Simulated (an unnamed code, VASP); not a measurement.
## One calculation of NbAs, two programs

```
Nb As
1.0
     0.00000    2.90708    2.90708
     2.90708    0.00000    2.90708
     2.90708    2.90708    0.00000
Nb As
1 1
Cartesian
  0.0000 0.0000 0.0000
  1.4535 1.4535 1.4535
```

Alike in both runs: functional PBE; k mesh 16 × 16 × 16; occupations gaussian, width 0.1 eV; no spin polarisation.

The unnamed code relaxed the structure, and its values are those at the end. VASP's run is a single point on that final structure, the one shown.

|  | VASP | unnamed code |
| --- | --- | --- |
| version | VASP 6.6.1 | unnamed code |
| potentials or method | VASP PAW PBE potentials, release 64 (Nb_sv, As) | scalar-relativistic, plane waves, PAW |
| plane-wave cutoff (eV) | 520 | 420 |
| valence electrons in the cell | 18 | 28 |

The unnamed code gave:

- gap on the k mesh at the Fermi level (eV): none
- pressure (GPa): 0.0

Q: Which values does VASP return?

A: gap on the k mesh at the Fermi level (eV): none; pressure (GPa): 0.1.

A gap of «none» marks a metal or a gap that the smearing closes. VASP's potentials hold 18 valence electrons a cell and the unnamed code's 28, so a difference there can come from the potentials and not from the codes.

How long it took:

|  | unnamed code | VASP |
| --- | --- | --- |
| wall time | 35 s | not given |
| run on | 1 thread | 1 core |
| processor | Intel Xeon 6975P-C (Granite Rapids) | AMD EPYC 7R43 (Zen 3) |
| launch command | `dft run input.yaml --threads 1 --pin off --max-ram 2560MiB --backend cpu --events-out ev --progress --plain --runs-dir out` | `mpirun -np 1 vasp_std > vasp.out` |

Each run was timed once on a host shared with other jobs, which can slow it. The unnamed code's time covers its whole relaxation, of 4 steps. The unnamed code was a development build.
